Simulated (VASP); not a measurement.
Here is a VASP 6.6.1 calculation.

The input INCAR:

```
SYSTEM = Te
PREC = Accurate
ENCUT = 500
EDIFF = 1E-6
ISMEAR = -1
SIGMA = 0.05
LREAL = .False.
LASPH = .True.
NELM = 120
ALGO = Normal
ISIF = 2
LWAVE = .False.
LCHARG = .True.
GGA = RP
LELF = .True.
LVHAR = .True.
NBANDS = 16
GGA_COMPAT = .False.
```

The input KPOINTS:

```
regular mesh
0
Gamma
  5 5 5
  0 0 0
```

POSCAR

```
Te
1.0
    6.5491427225      0.0000000000      0.0000000000
   -3.2745713612      5.6717239707      0.0000000000
    0.0000000000      0.0000000000      5.7800977719
Te
3
Direct
    0.1748769752      1.0000000000      0.3333333333
    1.0000000000      0.1748769752      0.6666666667
    0.8251230248      0.8251230248      0.0000000000
```

Potentials or basis: VASP PAW PBE potentials, release 64 (Te).

Run with:

```console
$ cat potpaw_PBE.64/Te/POTCAR > POTCAR
$ mpirun -np 1 vasp_std > vasp.out
```

Problem. Estimate the band gap on the k mesh.

Solution. 1.62 eV.

Problem. Predict the largest force.

Solution. 0.042 eV/Å.

Problem. Estimate the pressure.

Solution. 0.0 GPa.

Stress tensor (GPa, compression positive):
```
 0.05  0.00  0.00
 0.00  0.05  0.00
 0.00  0.00 -0.03
```

Caveat: the PAW data sets were made with another functional, which shifts forces and pressure a little; spin-orbit coupling is left out, which moves the levels of the heavy elements; this functional lacks dispersion, which binds layers or chains, so the pressure and a relaxed spacing across them are unreliable. A k mesh can miss the band edges.

Timing: the RPBE single point behind this (3 atoms in its input) took 87 s on one MPI rank of Intel Xeon 8259CL. The host was shared with other jobs, which can slow a run.
